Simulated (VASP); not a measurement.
# P3Pt (Pm-3m) in VASP: relaxation of cell and atoms with PBE

Aim: the relaxation of cell and atoms of P3Pt with PBE.

All numbers are computed with VASP 6.6.1; they aren't measurements. Logs are shortened: lines on timing, memory, paths and dates and some standing lists are left out, and cuts for length are marked.

## Step 1: The cell of the first run

The structure is cubic, space group Pm-3m (No. 221). Conventional cell: a = 3.919 Å, b = 3.919 Å, c = 3.919 Å, α = 90.00°, β = 90.00°, γ = 90.00°. P (site symmetry 4/mmm) has 8 P at 2.77 Å and 4 Pt at 2.77 Å within 3.7 Å. Within 3.7 Å of Pt (site symmetry m-3m) lie 12 P at 2.77 Å.

## Step 2: Relaxation of cell and atoms, PBE

Input file INCAR:

```
PREC = Accurate
ENCUT = 500
EDIFF = 1E-7
ISMEAR = 0
SIGMA = 0.1
LREAL = False
LASPH = True
NELM = 120
ALGO = Normal
ISIF = 3
LWAVE = False
LCHARG = False
GGA = PE
IBRION = 2
NSW = 100
EDIFFG = -0.01
GGA_COMPAT = False
NELMIN = 4
```

Input file KPOINTS:

```
Automatic mesh
0
Gamma
  12 12 12
```

Input file POSCAR:

```
P3Pt
1.0
    3.9186872714      0.0000000000      0.0000000000
    0.0000000000      3.9186872714      0.0000000000
    0.0000000000      0.0000000000      3.9186872714
P Pt
3 1
Direct
    0.0000000000      0.5000000000      0.5000000000
    0.5000000000      0.0000000000      0.5000000000
    0.5000000000      0.5000000000      0.0000000000
    0.0000000000      0.0000000000      0.0000000000
```

Potentials or basis: VASP PAW PBE potentials, release 64 (P, Pt).

Started as:

```sh
cat potpaw_PBE.64/P/POTCAR potpaw_PBE.64/Pt/POTCAR > POTCAR
mpirun -np 1 vasp_std > vasp.out
```

OUTCAR:

```text
PREC = Accurate
   ENCUT = 500
   EDIFF = 1E-7
   ISMEAR = 0
   LREAL = False
   LASPH = True
   NELM = 120
   ISIF = 3
   GGA = PE
   IBRION = 2
   NSW = 100
   EDIFFG = -0.01
   NELMIN = 4

 ion  position               nearest neighbor table
   1  0.000  0.500  0.500-   2 2.77   3 2.77   4 2.77   3 2.77   4 2.77   2 2.77   4 2.77   4 2.77
                             2 2.77   3 2.77   3 2.77   2 2.77
   2  0.500  0.000  0.500-   1 2.77   3 2.77   4 2.77   3 2.77   4 2.77   1 2.77   3 2.77   3 2.77
                             1 2.77   4 2.77   4 2.77   1 2.77
   3  0.500  0.500  0.000-   1 2.77   2 2.77   4 2.77   1 2.77   2 2.77   2 2.77   4 2.77   2 2.77
                             1 2.77   4 2.77   1 2.77   4 2.77
   4  0.000  0.000  0.000-   1 2.77   2 2.77   3 2.77   1 2.77   2 2.77   1 2.77   3 2.77   1 2.77
                             2 2.77   3 2.77   2 2.77   3 2.77

  LATTYP: Found a simple cubic cell.
 ALAT       =     3.9186872714

  Lattice vectors:

 A1 = (   3.9186872714,   0.0000000000,   0.0000000000)
 A2 = (   0.0000000000,   3.9186872714,   0.0000000000)
 A3 = (   0.0000000000,   0.0000000000,   3.9186872714)

Analysis of symmetry for initial positions (statically):
=====================================================================
 Subroutine PRICEL returns:
 Original cell was already a primitive cell.

 Routine SETGRP: Setting up the symmetry group for a
 simple cubic supercell.

 Subroutine GETGRP returns: Found 48 space group operations
 (whereof 48 operations were pure point group operations)
 out of a pool of 48 trial point group operations.

The static configuration has the point symmetry O_h .

Analysis of symmetry for dynamics (positions and initial velocities):
=====================================================================
 Subroutine PRICEL returns:
 Original cell was already a primitive cell.

 Routine SETGRP: Setting up the symmetry group for a
 simple cubic supercell.

 Subroutine GETGRP returns: Found 48 space group operations
 (whereof 48 operations were pure point group operations)
 out of a pool of 48 trial point group operations.

The dynamic configuration has the point symmetry O_h .

 Subroutine INISYM returns: Found 48 space group operations
 (whereof 48 operations are pure point group operations),
 and found     1 'primitive' translations

----------------------------------------------------------------------------------------

                                     Primitive cell

  volume of cell :      60.1758

  direct lattice vectors                    reciprocal lattice vectors
     3.918687271  0.000000000  0.000000000     0.255187498  0.000000000  0.000000000
     0.000000000  3.918687271  0.000000000     0.000000000  0.255187498  0.000000000
     0.000000000  0.000000000  3.918687271     0.000000000  0.000000000  0.255187498

  length of vectors
     3.918687271  3.918687271  3.918687271     0.255187498  0.255187498  0.255187498

  position of ions in fractional coordinates (direct lattice)
     0.000000000  0.500000000  0.500000000
     0.500000000  0.000000000  0.500000000
     0.500000000  0.500000000  0.000000000
     0.000000000  0.000000000  0.000000000

  ion indices of the primitive-cell ions
   primitive index   ion index
                 1           1
                 2           2
                 3           3
                 4           4

----------------------------------------------------------------------------------------

 KPOINTS: Automatic mesh

Automatic generation of k-mesh.
 Grid dimensions read from file:
 generate k-points for:   12   12   12

 Generating k-lattice:

  Cartesian coordinates                     Fractional coordinates (reciprocal lattice)
     0.021265625  0.000000000  0.000000000     0.083333333  0.000000000  0.000000000
     0.000000000  0.021265625  0.000000000     0.000000000  0.083333333  0.000000000
     0.000000000  0.000000000  0.021265625     0.000000000  0.000000000  0.083333333

  Length of vectors
     0.021265625  0.021265625  0.021265625

  Shift w.r.t. Gamma in fractional coordinates (k-lattice)
     0.000000000  0.000000000  0.000000000

 Subroutine IBZKPT returns following result:
 ===========================================

 Found     84 irreducible k-points:

 Following reciprocal coordinates:
            Coordinates               Weight
  0.000000  0.000000  0.000000      1.000000
  0.083333  0.000000  0.000000      6.000000
  0.166667  0.000000  0.000000      6.000000
  0.250000  0.000000  0.000000      6.000000
  0.333333  0.000000  0.000000      6.000000
  0.416667  0.000000  0.000000      6.000000
[... 16 lines left out ...]
  0.333333  0.333333  0.000000     12.000000
  0.416667  0.333333  0.000000     24.000000
 [... further k-points ...]
   k-points           NKPTS =     84   k-points in BZ     NKDIM =     84   number of bands    NBANDS=     16
   number of dos      NEDOS =    301   number of ions     NIONS =      4
   total plane-waves  NPLWV =  27000
   dimension x,y,z NGX =    30 NGY =   30 NGZ =   30
   dimension x,y,z NGXF=    60 NGYF=   60 NGZF=   60
   ions per type =               3   1
   NGX,Y,Z   is equivalent  to a cutoff of  12.73, 12.73, 12.73 a.u.
   NGXF,Y,Z  is equivalent  to a cutoff of  25.45, 25.45, 25.45 a.u.
 SYSTEM =  unknown system
   PREC   = accura    normal or accurate (medium, high low for compatibility)
   ISTART =      0    job   : 0-new  1-cont  2-samecut
   ICHARG =      2    charge: 1-file 2-atom 10-const
   ISPIN  =      1    spin polarized calculation?
   LNONCOLLINEAR =      F non collinear calculations
   LSORBIT =      F    spin-orbit coupling
   LASPH  =      T    aspherical Exc in radial PAW
   ENCUT  =  500.0 eV  36.75 Ry    6.06 a.u.   7.14  7.14  7.14*2*pi/ulx,y,z
   NELM   =    120;   NELMIN=  4; NELMDL= -5     # of ELM steps
   EDIFF  = 0.1E-06   stopping-criterion for ELM
   LREAL  =      F    real-space projection
   EDIFFG = -.1E-01   stopping-criterion for IOM
   NSW    =    100    number of steps for IOM
   IBRION =      2    ionic relax: 0-MD 1-quasi-New 2-CG
   NFREE  =      1    steps in history (QN), initial steepest desc. (CG)
   ISIF   =      3    stress and relaxation
   ISYM   =      2    0-nonsym 1-usesym 2-fastsym
   POTIM  = 0.5000    time-step for ionic-motion
   TEBEG  =    0.0;   TEEND  =   0.0 temperature during run
   PSTRESS=    0.0 pullay stress
   NELECT =      25.0000    total number of electrons
   NUPDOWN=      -1.0000    fix difference up-down
   EMIN   =  10.00;   EMAX   =-10.00  energy-range for DOS
   EFERMI =   0.00;   METHOD = LEGACY
   ISMEAR =     0;   SIGMA  =   0.10  broadening in eV -4-tet -1-fermi 0-gaus
   EFERMI_NEDOS =   21; number of points for ismear=-14 and -15
   IALGO  =     38    algorithm
   IMIX   =      4    mixing-type and parameters
     AMIX     =   0.40;   BMIX     =  1.00
     AMIX_MAG =   1.60;   BMIX_MAG =  1.00
  volume/ion in A,a.u.               =      15.04       101.52
  Fermi-wavevector in a.u.,A,eV,Ry     =   1.221558  2.308411 20.302680  1.492205
  Thomas-Fermi vector in A             =   2.356736
   LORBIT       =      0    0 simple, 1 ext, 2 COOP (PROOUT), +10 PAW based schemes
   GGA     = PE    functional components
   LHFCALC =     F    Hartree Fock is set to
   AEXX    =    0.0000 exact exchange contribution
   IVDW    =     0    specifies the selected vdW correction
   LEPSILON=     F    determine dielectric tensor
   LRPA    =     F    only Hartree local field effects (RPA)
 conjugate gradient relaxation of ions
 non-spin polarized calculation
 Gauss-broadening in eV      SIGMA  =   0.10
  energy-cutoff  :      500.00
  volume of cell :       60.18
 maximum number of plane-waves:      1568
 NGX is ok and might be reduce to    30
   NGX = 15   NGY = 15   NGZ = 15

--------------------------------------- Ionic step        1  -------------------------------------------

 number of electron      25.0000010 magnetization

 Free energy of the ion-electron system (eV)
  ---------------------------------------------------
  ext. energy  EPLUGINS =         0.00000000
  ---------------------------------------------------
  free energy    TOTEN  =       -19.98724189 eV

  energy without entropy =      -19.97710583  energy(sigma->0) =      -19.98217386

------------------------ aborting loop because EDIFF is reached ----------------------------------------

  FORCE on cell =-STRESS in cart. coord.  units (eV):
  Direction    XX          YY          ZZ          XY          YZ          ZX
  --------------------------------------------------------------------------------------
  -------------------------------------------------------------------------------------
  Total       -0.0682959     -0.0682959     -0.0682959      0.0000000     -0.0000000      0.0000000
  in kB       -1.8183745     -1.8183745     -1.8183745      0.0000000     -0.0000000      0.0000000
  external PRESSURE =      -1.8183745 kB  Pullay stress =       0.0000000 kB

 VOLUME and BASIS-vectors are now :
 -----------------------------------------------------------------------------
  energy-cutoff  :      500.00
  volume of cell :       60.18
      direct lattice vectors                 reciprocal lattice vectors
     3.918687271  0.000000000  0.000000000     0.255187498  0.000000000  0.000000000
     0.000000000  3.918687271  0.000000000     0.000000000  0.255187498  0.000000000
     0.000000000  0.000000000  3.918687271     0.000000000  0.000000000  0.255187498
[... 39 lines left out ...]
 POSITION                                       TOTAL-FORCE (eV/Angst)
 -----------------------------------------------------------------------------------
      0.00000      1.95773      1.95773         0.000000     -0.000000      0.000000
      1.95773      0.00000      1.95773        -0.000000      0.000000      0.000000
      1.95773      1.95773      0.00000        -0.000000     -0.000000      0.000000
      0.00000      0.00000      0.00000         0.000000     -0.000000      0.000000
 -----------------------------------------------------------------------------------
    total drift:                                0.000000      0.000000     -0.000000

  FREE ENERGIE OF THE ION-ELECTRON SYSTEM (eV)
  ---------------------------------------------------
  free  energy   TOTEN  =       -19.9872675355 eV

  energy  without entropy=      -19.9771594020  energy(sigma->0) =      -19.98221347

--------------------------------------- Ionic step        3  -------------------------------------------

 number of electron      25.0000010 magnetization

 Free energy of the ion-electron system (eV)
  ---------------------------------------------------
  ext. energy  EPLUGINS =         0.00000000
  ---------------------------------------------------
  free energy    TOTEN  =       -19.98729212 eV

  energy without entropy =      -19.97717307  energy(sigma->0) =      -19.98223260

 E-fermi :  10.0818     XC(G=0): -11.8777

 val. band max:       10.0621120371   @ k =   0.4167   0.4167   0.1667
 cond. band min:      10.0849341007   @ k =   0.1667   0.1667   0.0000
 fundamental gap:      0.0228220636
 Fermi energy:        10.0817939001

 k-point     1 :       0.0000    0.0000    0.0000
  band No.  band energies     occupation
      1      -5.3826      2.00000
      2       1.3737      2.00000
      3       1.3737      2.00000
      4       4.3589      2.00000
      5       4.3589      2.00000
      6       4.3589      2.00000
[... 8 lines left out ...]
     15      10.3561      0.00010
     16      13.4256      0.00000
[... 419 lines left out ...]
 k-point    24 :       0.4167    0.3333    0.0000
  band No.  band energies     occupation
      1      -3.0271      2.00000
      2      -1.3749      2.00000
      3      -0.2991      2.00000
      4       2.7669      2.00000
      5       4.5677      2.00000
      6       5.0822      2.00000
[... 8 lines left out ...]
     15      11.5859      0.00000
     16      12.5300      0.00000

 [... further k-points ...]
[... 5 lines left out ...]
  --------------------------------------------------------------------------------------
  -------------------------------------------------------------------------------------
  Total        0.0018299      0.0018299      0.0018299      0.0000000      0.0000000     -0.0000000
  in kB        0.0487919      0.0487919      0.0487919      0.0000000      0.0000000     -0.0000000
  external PRESSURE =       0.0487919 kB  Pullay stress =       0.0000000 kB

 VOLUME and BASIS-vectors are now :
 -----------------------------------------------------------------------------
  energy-cutoff  :      500.00
  volume of cell :       60.09
      direct lattice vectors                 reciprocal lattice vectors
     3.916775553  0.000000000  0.000000000     0.255312051 -0.000000000 -0.000000000
     0.000000000  3.916775553  0.000000000    -0.000000000  0.255312051  0.000000000
     0.000000000 -0.000000000  3.916775553    -0.000000000 -0.000000000  0.255312051

 POSITION                                       TOTAL-FORCE (eV/Angst)
 -----------------------------------------------------------------------------------
      0.00000      1.95839      1.95839         0.000000      0.000000      0.000000
      1.95839      0.00000      1.95839        -0.000000      0.000000      0.000000
      1.95839      1.95839      0.00000        -0.000000      0.000000      0.000000
      0.00000      0.00000      0.00000         0.000000     -0.000000      0.000000
 -----------------------------------------------------------------------------------
    total drift:                                0.000000      0.000000     -0.000000

  FREE ENERGIE OF THE ION-ELECTRON SYSTEM (eV)
  ---------------------------------------------------
  free  energy   TOTEN  =       -19.9872921225 eV

  energy  without entropy=      -19.9771730744  energy(sigma->0) =      -19.98223260

 reached required accuracy - stopping structural energy minimisation
```

It took 2.8 min on 1 thread of Intel Xeon 8481C, shared host; peak memory 0.22 GiB.

Results:

| Item | Value |
| --- | --- |
| Free energy | -19.9873 eV |
| Relaxed volume | 15.02 Å³/atom |
| Relaxed cell | a = 3.917 Å, b = 3.917 Å, c = 3.917 Å, α = 90.00°, β = 90.00°, γ = 90.00° |
| Space group after relaxing (to 0.1 Å) | Pm-3m (No. 221) |
| Energy gained by relaxing | 0.0 meV/atom |
| Ionic steps | 3 |
| Pressure after relaxing | 0.0 GPa |
| Band gap on the k mesh | zero (an odd number of electrons rules out a gap without spin polarisation) |

Final structure:
```cif
data_structure
_symmetry_space_group_name_H-M 'P 1'
_symmetry_Int_Tables_number 1
_cell_length_a 3.9168
_cell_length_b 3.9168
_cell_length_c 3.9168
_cell_angle_alpha 90.000
_cell_angle_beta 90.000
_cell_angle_gamma 90.000
_cell_volume 60.09
loop_
_atom_site_label
_atom_site_type_symbol
_atom_site_fract_x
_atom_site_fract_y
_atom_site_fract_z
_atom_site_occupancy
P1 P 0.00000 0.50000 0.50000 1
P2 P 0.50000 0.00000 0.50000 1
P3 P 0.50000 0.50000 0.00000 1
Pt1 Pt 0.00000 0.00000 0.00000 1
```

Caveat: spin-orbit coupling is left out, which moves the levels of the heavy elements; an odd number of electrons without spin polarisation forces a metal; a magnetic or distorted state may lie lower.

The gap in the log of VASP goes by the Fermi energy; the results here count the filled bands.